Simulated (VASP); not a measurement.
# In in VASP: single point with LDA

Aim: the single point of In with LDA.

Everything below comes from runs of VASP 6.6.1. Logs are shortened: lines on timing, memory, paths and dates and some standing lists are left out, and cuts for length are marked.

## (1) The cell of the first run

The cell holds a sublattice, 1 atom: a = 4.717 Å, b = 4.717 Å, c = 4.717 Å, α = 90.00°, β = 90.00°, γ = 90.00°.

## (2) Single point, LDA

Input file INCAR:

```
SYSTEM = In
PREC     = Accurate       ! precision mode
ENCUT    = 400            ! plane-wave cutoff, eV
EDIFF    = 1E-6           ! SCF threshold, eV
ISMEAR   = 0              ! smearing method
SIGMA    = 0.1            ! smearing width, eV
LREAL    = .False.        ! projectors in reciprocal space
LASPH    = .True.         ! aspherical terms in the spheres
NELM     = 120            ! most SCF steps
ALGO     = Normal         ! electronic algorithm
ISIF     = 2              ! what is computed and relaxed
LWAVE    = .False.        ! write WAVECAR
LCHARG   = .False.        ! write CHGCAR
GGA      = CA             ! functional
NBANDS   = 12             ! bands
GGA_COMPAT= .False.
```

Input file KPOINTS:

```
regular mesh
0
Gamma
  8 8 8
  0 0 0
```

Input file POSCAR:

```
In
1.0
    4.7172239800      0.0000000000      0.0000000000
    0.0000000000      4.7172239800      0.0000000000
    0.0000000000      0.0000000000      4.7172239800
In
1
Direct
    0.0000000000      0.0000000000      0.0000000000
```

Potentials or basis: VASP PAW LDA potentials, release 64 (In_d).

Run with:

```
cat potpaw_LDA.64/In_d/POTCAR > POTCAR
mpirun -np 1 vasp_std > vasp.out
```

OUTCAR:

```text
SYSTEM = In
   PREC = Accurate
   ENCUT = 400
   EDIFF = 1E-6
   ISMEAR = 0
   LREAL = .False.
   LASPH = .True.
   NELM = 120
   ISIF = 2
   GGA = CA

 ion  position               nearest neighbor table
   1  0.000  0.000  0.000-

  LATTYP: Found a simple cubic cell.
 ALAT       =     4.7172239800

  Lattice vectors:

 A1 = (   4.7172239800,   0.0000000000,   0.0000000000)
 A2 = (   0.0000000000,   4.7172239800,   0.0000000000)
 A3 = (   0.0000000000,   0.0000000000,   4.7172239800)

Analysis of symmetry for initial positions (statically):
=====================================================================
 Subroutine PRICEL returns:
 Original cell was already a primitive cell.

 Routine SETGRP: Setting up the symmetry group for a
 simple cubic supercell.

 Subroutine GETGRP returns: Found 48 space group operations
 (whereof 48 operations were pure point group operations)
 out of a pool of 48 trial point group operations.

The static configuration has the point symmetry O_h .

Analysis of symmetry for dynamics (positions and initial velocities):
=====================================================================
 Subroutine PRICEL returns:
 Original cell was already a primitive cell.

 Routine SETGRP: Setting up the symmetry group for a
 simple cubic supercell.

 Subroutine GETGRP returns: Found 48 space group operations
 (whereof 48 operations were pure point group operations)
 out of a pool of 48 trial point group operations.

The dynamic configuration has the point symmetry O_h .

 Subroutine INISYM returns: Found 48 space group operations
 (whereof 48 operations are pure point group operations),
 and found     1 'primitive' translations

----------------------------------------------------------------------------------------

                                     Primitive cell

  volume of cell :     104.9686

  direct lattice vectors                    reciprocal lattice vectors
     4.717223980  0.000000000  0.000000000     0.211989086  0.000000000  0.000000000
     0.000000000  4.717223980  0.000000000     0.000000000  0.211989086  0.000000000
     0.000000000  0.000000000  4.717223980     0.000000000  0.000000000  0.211989086

  length of vectors
     4.717223980  4.717223980  4.717223980     0.211989086  0.211989086  0.211989086

  position of ions in fractional coordinates (direct lattice)
     0.000000000  0.000000000  0.000000000

  ion indices of the primitive-cell ions
   primitive index   ion index
                 1           1

----------------------------------------------------------------------------------------

 KPOINTS: regular mesh

Automatic generation of k-mesh.
 Grid dimensions read from file:
 generate k-points for:    8    8    8

 Generating k-lattice:

  Cartesian coordinates                     Fractional coordinates (reciprocal lattice)
     0.026498636  0.000000000  0.000000000     0.125000000  0.000000000  0.000000000
     0.000000000  0.026498636  0.000000000     0.000000000  0.125000000  0.000000000
     0.000000000  0.000000000  0.026498636     0.000000000  0.000000000  0.125000000

  Length of vectors
     0.026498636  0.026498636  0.026498636

  Shift w.r.t. Gamma in fractional coordinates (k-lattice)
     0.000000000  0.000000000  0.000000000

 Subroutine IBZKPT returns following result:
 ===========================================

 Found     35 irreducible k-points:

 Following reciprocal coordinates:
            Coordinates               Weight
  0.000000  0.000000  0.000000      1.000000
  0.125000  0.000000  0.000000      6.000000
  0.250000  0.000000  0.000000      6.000000
  0.375000  0.000000  0.000000      6.000000
  0.500000  0.000000  0.000000      3.000000
  0.125000  0.125000  0.000000     12.000000
[... 16 lines left out ...]
  0.375000  0.375000  0.125000     24.000000
  0.500000  0.375000  0.125000     24.000000
 [... further k-points ...]
   k-points           NKPTS =     35   k-points in BZ     NKDIM =     35   number of bands    NBANDS=     12
   number of dos      NEDOS =    301   number of ions     NIONS =      1
   total plane-waves  NPLWV =  32768
   dimension x,y,z NGX =    32 NGY =   32 NGZ =   32
   dimension x,y,z NGXF=    64 NGYF=   64 NGZF=   64
   ions per type =               1
   NGX,Y,Z   is equivalent  to a cutoff of  11.28, 11.28, 11.28 a.u.
   NGXF,Y,Z  is equivalent  to a cutoff of  22.56, 22.56, 22.56 a.u.
 SYSTEM =  In
   PREC   = accura    normal or accurate (medium, high low for compatibility)
   ISTART =      0    job   : 0-new  1-cont  2-samecut
   ICHARG =      2    charge: 1-file 2-atom 10-const
   ISPIN  =      1    spin polarized calculation?
   LNONCOLLINEAR =      F non collinear calculations
   LSORBIT =      F    spin-orbit coupling
   LASPH  =      T    aspherical Exc in radial PAW
   ENCUT  =  400.0 eV  29.40 Ry    5.42 a.u.   7.69  7.69  7.69*2*pi/ulx,y,z
   NELM   =    120;   NELMIN=  2; NELMDL= -5     # of ELM steps
   EDIFF  = 0.1E-05   stopping-criterion for ELM
   LREAL  =      F    real-space projection
   EDIFFG = 0.1E-04   stopping-criterion for IOM
   NSW    =      0    number of steps for IOM
   IBRION =     -1    ionic relax: 0-MD 1-quasi-New 2-CG
   NFREE  =      0    steps in history (QN), initial steepest desc. (CG)
   ISIF   =      2    stress and relaxation
   ISYM   =      2    0-nonsym 1-usesym 2-fastsym
   POTIM  = 0.5000    time-step for ionic-motion
   TEBEG  =    0.0;   TEEND  =   0.0 temperature during run
   PSTRESS=    0.0 pullay stress
   NELECT =      13.0000    total number of electrons
   NUPDOWN=      -1.0000    fix difference up-down
   EMIN   =  10.00;   EMAX   =-10.00  energy-range for DOS
   EFERMI =   0.00;   METHOD = LEGACY
   ISMEAR =     0;   SIGMA  =   0.10  broadening in eV -4-tet -1-fermi 0-gaus
   EFERMI_NEDOS =   21; number of points for ismear=-14 and -15
   IALGO  =     38    algorithm
   IMIX   =      4    mixing-type and parameters
     AMIX     =   0.40;   BMIX     =  1.00
     AMIX_MAG =   1.60;   BMIX_MAG =  1.00
  volume/ion in A,a.u.               =     104.97       708.36
  Fermi-wavevector in a.u.,A,eV,Ry     =   0.816024  1.542061  9.060048  0.665895
  Thomas-Fermi vector in A             =   1.926217
   LORBIT       =      0    0 simple, 1 ext, 2 COOP (PROOUT), +10 PAW based schemes
   GGA     = CA    functional components
   LHFCALC =     F    Hartree Fock is set to
   AEXX    =    0.0000 exact exchange contribution
   IVDW    =     0    specifies the selected vdW correction
   LEPSILON=     F    determine dielectric tensor
   LRPA    =     F    only Hartree local field effects (RPA)
 non-spin polarized calculation
 Gauss-broadening in eV      SIGMA  =   0.10
  energy-cutoff  :      400.00
  volume of cell :      104.97
 maximum number of plane-waves:      1935
 NGX is ok and might be reduce to    32
   NGX = 15   NGY = 15   NGZ = 15

 number of electron      12.9999976 magnetization

 Free energy of the ion-electron system (eV)
  ---------------------------------------------------
  ext. energy  EPLUGINS =         0.00000000
  ---------------------------------------------------
  free energy    TOTEN  =        -1.19114428 eV

  energy without entropy =       -1.18090619  energy(sigma->0) =       -1.18602523

 E-fermi :  -0.6212     XC(G=0):  -5.3556

 val. band max:       -0.6814388405   @ k =   0.5000   0.5000   0.0000
 cond. band min:      -0.6150217853   @ k =   0.5000   0.5000   0.1250
 fundamental gap:      0.0664170552
 Fermi energy:        -0.6211828862

 k-point     1 :       0.0000    0.0000    0.0000
  band No.  band energies     occupation
      1     -15.9514      2.00000
      2     -15.9514      2.00000
      3     -15.9394      2.00000
      4     -15.9394      2.00000
      5     -15.9394      2.00000
      6      -6.1868      2.00000
      7       1.3914      0.00000
      8       1.3914      0.00000
      9       1.3914      0.00000
     10       2.6861      0.00000
     11       4.6019      0.00000
     12       4.6019      0.00000

 k-point     2 :       0.1250    0.0000    0.0000
  band No.  band energies     occupation
      1     -15.9513      2.00000
      2     -15.9497      2.00000
      3     -15.9398      2.00000
      4     -15.9398      2.00000
      5     -15.9393      2.00000
      6      -6.1329      2.00000
      7       0.6791      0.00000
      8       1.4453      0.00000
      9       1.4453      0.00000
     10       3.0900      0.00000
     11       4.6907      0.00000
     12       5.1988      0.00000

 k-point     3 :       0.2500    0.0000    0.0000
  band No.  band energies     occupation
      1     -15.9512      2.00000
      2     -15.9459      2.00000
      3     -15.9408      2.00000
      4     -15.9408      2.00000
      5     -15.9393      2.00000
      6      -5.9915      2.00000
      7      -0.3252      0.00003
      8       1.5851      0.00000
      9       1.5851      0.00000
     10       3.5506      0.00000
     11       4.9475      0.00000
     12       6.2454      0.00000
[... 286 lines left out ...]
 k-point    23 :       0.3750    0.3750    0.1250
  band No.  band energies     occupation
      1     -15.9448      2.00000
      2     -15.9443      2.00000
      3     -15.9420      2.00000
      4     -15.9420      2.00000
      5     -15.9370      2.00000
      6      -5.4430      2.00000
      7      -0.5277      0.18635
      8      -0.4207      0.00459
      9       1.5280      0.00000
     10       3.2107      0.00000
     11       5.6306      0.00000
     12       6.1400      0.00000

 k-point    24 :       0.5000    0.3750    0.1250
  band No.  band energies     occupation
      1     -15.9447      2.00000
      2     -15.9444      2.00000
      3     -15.9424      2.00000
      4     -15.9419      2.00000
      5     -15.9358      2.00000
      6      -5.3736      2.00000
      7      -0.7383      1.90244
      8      -0.3542      0.00016
      9       1.6073      0.00000
     10       2.9055      0.00000
     11       5.7388      0.00000
     12       6.0042      0.00000

 [... further k-points ...]

------------------------ aborting loop because EDIFF is reached ----------------------------------------

  FORCE on cell =-STRESS in cart. coord.  units (eV):
  Direction    XX          YY          ZZ          XY          YZ          ZX
  --------------------------------------------------------------------------------------
  -------------------------------------------------------------------------------------
  Total       -1.3120497     -1.3120497     -1.3120497     -0.0000000     -0.0000000     -0.0000000
  in kB      -20.0263308    -20.0263308    -20.0263308     -0.0000000     -0.0000000     -0.0000000
  external PRESSURE =     -20.0263308 kB  Pullay stress =       0.0000000 kB

 VOLUME and BASIS-vectors are now :
 -----------------------------------------------------------------------------
  energy-cutoff  :      400.00
  volume of cell :      104.97
      direct lattice vectors                 reciprocal lattice vectors
     4.717223980  0.000000000  0.000000000     0.211989086  0.000000000  0.000000000
     0.000000000  4.717223980  0.000000000     0.000000000  0.211989086  0.000000000
     0.000000000  0.000000000  4.717223980     0.000000000  0.000000000  0.211989086

 POSITION                                       TOTAL-FORCE (eV/Angst)
 -----------------------------------------------------------------------------------
      0.00000      0.00000      0.00000         0.000000      0.000000      0.000000
 -----------------------------------------------------------------------------------
    total drift:                                0.000000     -0.000000      0.000000

  FREE ENERGIE OF THE ION-ELECTRON SYSTEM (eV)
  ---------------------------------------------------
  free  energy   TOTEN  =        -1.1911442765 eV

  energy  without entropy=       -1.1809061890  energy(sigma->0) =       -1.18602523
```

It took 12 s on 1 thread of Intel Xeon 8481C, shared host; peak memory 0.16 GiB.

Results:

```yaml
Free_energy: -1.1911 eV
Pressure: -2.0 GPa
Band_gap_on_the_k_mesh: zero (an odd number of electrons rules out a gap without spin polarisation)
```

Caveat: spin-orbit coupling is left out, which moves the levels of the heavy elements.

The gap in the log of VASP goes by the Fermi energy; the results here count the filled bands.